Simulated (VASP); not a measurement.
Gd: relaxation of cell and atoms with PBE

The system is Gd.

```xyz
1
Lattice="0.0000 2.1483 2.1483 2.1483 0.0000 2.1483 2.1483 2.1483 0.0000" Properties=species:S:1:pos:R:3 pbc="T T T"
Gd    0.0000    0.0000    0.0000
```

This isn't the form of Gd at room conditions, which is hcp.

```
Program                : VASP 6.6.1
Task                   : relaxation of cell and atoms
Functional             : PBE
Potentials or basis    : VASP PAW PBE potentials, release 64 (Gd)
Cutoff                 : 600 eV
k mesh                 : 15 × 15 × 15
Occupations            : fermi-dirac, width 0.05 eV
Spin                   : collinear spin, ferromagnetic start
Starting moments       : [7.0] μB
Target pressure        : 36 GPa
Dipole correction      : no
Further INCAR settings : ALGO = Normal; EDIFF = 1e-06; IBRION = 2; EDIFFG = -0.005; NSW = 32; ISIF = 3
```

The relaxed volume is 19.91 Å³/atom, the relaxed cell is a = 3.042 Å, b = 3.042 Å, c = 3.042 Å, α = 60.00°, β = 60.00°, γ = 60.00° and the space group after relaxing (to 0.1 Å) is Fm-3m (No. 225). The energy change on relaxing (the run minimises the enthalpy) is -17.3 meV/atom, the ionic steps are 16 and the pressure after relaxing is 36.0 GPa. The net moment is 7.10 μB per cell. The site moments are Gd +6.79 μB. The valence electrons inside the program's atomic spheres are Gd 15.60.

The path:
```csv
step,energy change (eV),largest force (eV/Å),pressure (GPa),volume (Å³)
1,0.0000,0.0000,36.52,19.83
2,-0.0418,0.0000,35.03,20.02
3,-0.0186,0.0000,36.60,19.91
4,-0.0275,0.0000,35.90,19.95
5,-0.0262,0.0000,35.69,19.95
6,-0.0224,0.0000,35.61,19.93
7,-0.0205,0.0000,35.73,19.92
8,-0.0196,0.0000,35.84,19.92
9,-0.0191,0.0000,35.94,19.91
10,-0.0146,0.0000,36.09,19.89
11,-0.0172,0.0000,36.11,19.91
12,-0.0184,0.0000,35.91,19.91
13,-0.0178,0.0000,35.86,19.91
14,-0.0175,0.0000,35.95,19.91
15,-0.0174,0.0000,35.94,19.91
16,-0.0173,0.0000,35.96,19.91
```

Final structure:
```
Gd
1.0
     0.00000    2.15104    2.15104
     2.15104    0.00000    2.15104
     2.15104    2.15104    0.00000
Gd
1
Direct
  0.00000 0.00000 0.00000
```

Levels at points of the mesh, in eV from the Fermi level:
Spin up:
```csv
k point,band 10,band 11,band 12,band 13,band 14,band 15,band 16,band 17
"(0.00, 0.00, 0.00)",-3.63,-3.63,-3.63,1.73,1.73,1.73,5.74,5.74
```
Spin down:
```tsv
k point	band 3	band 4	band 5	band 6	band 7	band 8
(0.00, 0.00, 0.00)	-18.30	-18.30	-4.08	0.46	1.09	1.09
```

Wall time 9.5 min on 1 thread of Intel(R) Xeon(R) Platinum 8488C (Sapphire Rapids) (shared host), peak memory 0.23 GiB.

Caveat: the cell is relaxed towards a set pressure, so the run minimises the enthalpy, not the energy; spin-orbit coupling is left out, which moves the levels of the heavy elements; semilocal functionals describe open f shells poorly, which spoils levels, moments and volumes. The state reached can hang on the start; a lower one may exist.
